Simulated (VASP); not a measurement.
# Nd2AlSe3 (P6/mmm) in VASP: single point with PBE

Aim: the single point of Nd2AlSe3 with PBE.

Everything below comes from runs of VASP 6.6.1. Logs are shortened: lines on timing, memory, paths and dates and some standing lists are left out, and cuts for length are marked.

### 1 The cell of the first run

The structure is hexagonal, space group P6/mmm (No. 191). The conventional cell has a = 6.520 Å, b = 6.520 Å, c = 4.018 Å, α = 90.00°, β = 90.00°, γ = 120.00°. Within 3.6 Å of Nd (site symmetry -6m2) lie 6 Se at 2.75 Å. Within 4.9 Å of Al (site symmetry 6/mmm) lie 6 Nd at 3.76 Å and 12 Se at 3.83 Å and 2 Al at 4.02 Å. Se (site symmetry mmm) has 4 Nd at 2.75 Å and 4 Se at 3.26 Å within 3.6 Å.

### 2 Single point, PBE

INCAR reads:

```
SYSTEM = Nd2AlSe3
ALGO = Normal
EDIFF = 1E-7
ENCUT = 520
GGA = PE
ISIF = 2
ISMEAR = 0
LASPH = .TRUE.
LCHARG = .TRUE.
LELF = .TRUE.
LREAL = .FALSE.
LVHAR = .TRUE.
LWAVE = .FALSE.
NBANDS = 34
NELM = 80
PREC = Accurate
SIGMA = 0.1
```

KPOINTS reads:

```
k-points
0
G
  3 3 4
  0 0 0
```

POSCAR reads:

```
Nd2AlSe3
1.0
    6.5204623500      0.0000000000      0.0000000000
   -3.2602311700      5.6468860400      0.0000000000
    0.0000000000      0.0000000000      4.0176451500
Nd Al Se
2 1 3
Direct
    0.3333333300      0.6666666700      0.0000000000
    0.6666666700      0.3333333300      0.0000000000
    0.0000000000      0.0000000000      0.0000000000
    0.5000000000      0.0000000000      0.5000000000
    0.5000000000      0.5000000000      0.5000000000
    0.0000000000      0.5000000000      0.5000000000
```

Potentials or basis: VASP PAW PBE potentials, release 64 (Nd, Al, Se).

Started as:

```console
$ cat potpaw_PBE.64/Nd/POTCAR potpaw_PBE.64/Al/POTCAR potpaw_PBE.64/Se/POTCAR > POTCAR
$ mpirun -np 1 vasp_std > vasp.out
```

OUTCAR:

```text
SYSTEM = Nd2AlSe3
   EDIFF = 1E-7
   ENCUT = 520
   GGA = PE
   ISIF = 2
   ISMEAR = 0
   LASPH = .TRUE.
   LREAL = .FALSE.
   NELM = 80
   PREC = Accurate

 ion  position               nearest neighbor table
   1  0.333  0.667  0.000-   4 2.75   4 2.75   6 2.75   6 2.75   5 2.75   5 2.75
   2  0.667  0.333  0.000-   4 2.75   4 2.75   6 2.75   6 2.75   5 2.75   5 2.75
   3  0.000  0.000  0.000-
   4  0.500  0.000  0.500-   1 2.75   2 2.75   1 2.75   2 2.75
   5  0.500  0.500  0.500-   1 2.75   2 2.75   1 2.75   2 2.75
   6  0.000  0.500  0.500-   1 2.75   2 2.75   1 2.75   2 2.75

  LATTYP: Found a hexagonal cell.
 ALAT       =     6.5204623500
 C/A-ratio  =     0.6161595504

  Lattice vectors:

 A1 = (   6.5204623500,   0.0000000000,   0.0000000000)
 A2 = (  -3.2602311700,   5.6468860400,   0.0000000000)
 A3 = (   0.0000000000,   0.0000000000,   4.0176451500)

Analysis of symmetry for initial positions (statically):
[... 6 lines left out ...]

 Subroutine GETGRP returns: Found 24 space group operations
 (whereof 24 operations were pure point group operations)
 out of a pool of 24 trial point group operations.

The static configuration has the point symmetry D_6h.

Analysis of symmetry for dynamics (positions and initial velocities):
[... 6 lines left out ...]

 Subroutine GETGRP returns: Found 24 space group operations
 (whereof 24 operations were pure point group operations)
 out of a pool of 24 trial point group operations.

The dynamic configuration has the point symmetry D_6h.

 Subroutine INISYM returns: Found 24 space group operations
 (whereof 24 operations are pure point group operations),
 and found     1 'primitive' translations

----------------------------------------------------------------------------------------

                                     Primitive cell

  volume of cell :     147.9309

  direct lattice vectors                    reciprocal lattice vectors
     6.520462350  0.000000000  0.000000000     0.153363358  0.088544376  0.000000000
    -3.260231170  5.646886040  0.000000000     0.000000000  0.177088752  0.000000000
     0.000000000  0.000000000  4.017645150     0.000000000  0.000000000  0.248902022

  length of vectors
     6.520462350  6.520462348  4.017645150     0.177088752  0.177088752  0.248902022

  position of ions in fractional coordinates (direct lattice)
     0.333333330  0.666666670  0.000000000
     0.666666670  0.333333330  0.000000000
     0.000000000  0.000000000  0.000000000
     0.500000000  0.000000000  0.500000000
     0.500000000  0.500000000  0.500000000
     0.000000000  0.500000000  0.500000000

  ion indices of the primitive-cell ions
   primitive index   ion index
[... 64 lines left out ...]
   EDIFFG = 0.1E-05   stopping-criterion for IOM
   NSW    =      0    number of steps for IOM
   IBRION =     -1    ionic relax: 0-MD 1-quasi-New 2-CG
   NFREE  =      0    steps in history (QN), initial steepest desc. (CG)
   ISIF   =      2    stress and relaxation
   ISYM   =      2    0-nonsym 1-usesym 2-fastsym
   POTIM  = 0.5000    time-step for ionic-motion
   TEBEG  =    0.0;   TEEND  =   0.0 temperature during run
   PSTRESS=    0.0 pullay stress
   NELECT =      49.0000    total number of electrons
   NUPDOWN=      -1.0000    fix difference up-down
   EMIN   =  10.00;   EMAX   =-10.00  energy-range for DOS
   EFERMI =   0.00;   METHOD = LEGACY
   ISMEAR =     0;   SIGMA  =   0.10  broadening in eV -4-tet -1-fermi 0-gaus
   EFERMI_NEDOS =   21; number of points for ismear=-14 and -15
   IALGO  =     38    algorithm
   IMIX   =      4    mixing-type and parameters
     AMIX     =   0.40;   BMIX     =  1.00
     AMIX_MAG =   1.60;   BMIX_MAG =  1.00
  volume/ion in A,a.u.               =      24.66       166.38
  Fermi-wavevector in a.u.,A,eV,Ry     =   1.132715  2.140520 17.456853  1.283043
  Thomas-Fermi vector in A             =   2.269416
   LORBIT       =      0    0 simple, 1 ext, 2 COOP (PROOUT), +10 PAW based schemes
   GGA     = PE    functional components
   LHFCALC =     F    Hartree Fock is set to
   AEXX    =    0.0000 exact exchange contribution
   IVDW    =     0    specifies the selected vdW correction
   LEPSILON=     F    determine dielectric tensor
   LRPA    =     F    only Hartree local field effects (RPA)
 non-spin polarized calculation
 Gauss-broadening in eV      SIGMA  =   0.10
  energy-cutoff  :      520.00
  volume of cell :      147.93
 maximum number of plane-waves:      4002
   NGX = 25   NGY = 25   NGZ = 15

 number of electron      48.9999996 magnetization

 Free energy of the ion-electron system (eV)
  ---------------------------------------------------
  ext. energy  EPLUGINS =         0.00000000
  ---------------------------------------------------
  free energy    TOTEN  =       -29.71244230 eV

  energy without entropy =      -29.50215569  energy(sigma->0) =      -29.60729899

 E-fermi :   5.1123     XC(G=0):  -9.9405

 val. band max:        5.0989065003   @ k =   0.3333  -0.0000   0.2500
 cond. band min:       5.1147412600   @ k =   0.3333   0.3333   0.2500
 fundamental gap:      0.0158347597
 Fermi energy:         5.1123061567

 k-point     1 :       0.0000    0.0000    0.0000
  band No.  band energies     occupation
      1     -31.7425      2.00000
      2     -31.6804      2.00000
      3     -13.6350      2.00000
      4     -13.6350      2.00000
      5     -13.2086      2.00000
      6     -12.9988      2.00000
[... 322 lines left out ...]
     33       5.3864      0.00011
     34       5.5948      0.00000

------------------------ aborting loop because EDIFF is reached ----------------------------------------

  FORCE on cell =-STRESS in cart. coord.  units (eV):
  Direction    XX          YY          ZZ          XY          YZ          ZX
  --------------------------------------------------------------------------------------
  -------------------------------------------------------------------------------------
  Total        7.9743795      7.9743795      6.3649999      0.0000000     -0.0000000      0.0000000
  in kB       86.3671308     86.3671309     68.9366207      0.0000001     -0.0000000      0.0000000
  external PRESSURE =      80.5569608 kB  Pullay stress =       0.0000000 kB

 VOLUME and BASIS-vectors are now :
 -----------------------------------------------------------------------------
  energy-cutoff  :      520.00
  volume of cell :      147.93
      direct lattice vectors                 reciprocal lattice vectors
     6.520462350  0.000000000  0.000000000     0.153363358  0.088544376  0.000000000
    -3.260231170  5.646886040  0.000000000     0.000000000  0.177088752  0.000000000
     0.000000000  0.000000000  4.017645150     0.000000000  0.000000000  0.248902022

 POSITION                                       TOTAL-FORCE (eV/Angst)
 -----------------------------------------------------------------------------------
     -0.00000      3.76459      0.00000        -0.000000     -0.000000      0.000000
      3.26023      1.88230      0.00000         0.000000      0.000000     -0.000000
      0.00000      0.00000      0.00000        -0.000000      0.000000     -0.000000
      3.26023      0.00000      2.00882        -0.000000      0.000000     -0.000000
      1.63012      2.82344      2.00882        -0.000000      0.000000     -0.000000
     -1.63012      2.82344      2.00882        -0.000000      0.000000     -0.000000
 -----------------------------------------------------------------------------------
    total drift:                               -0.000000      0.000000     -0.000000

  FREE ENERGIE OF THE ION-ELECTRON SYSTEM (eV)
  ---------------------------------------------------
  free  energy   TOTEN  =       -29.7124423023 eV

  energy  without entropy=      -29.5021556870  energy(sigma->0) =      -29.60729899
```

Wall time 2.9 min (1 thread of Intel Xeon Platinum 8488C (Sapphire Rapids), shared host); peak memory 0.27 GiB.

Results:

| Property | Result |
| --- | --- |
| Free energy | -29.7124 eV |
| Pressure | 8.1 GPa |

Stress tensor (GPa, compression positive):
```
8.64 0.00 0.00
0.00 8.64 0.00
0.00 0.00 6.89
```

Caveat: the k points lie up to 0.39 Å⁻¹ apart; spin-orbit coupling is left out, which moves the levels of the heavy elements; the run has no spin polarisation; without U or exact exchange the f levels are misplaced, which can close gaps and shift moments and volumes.
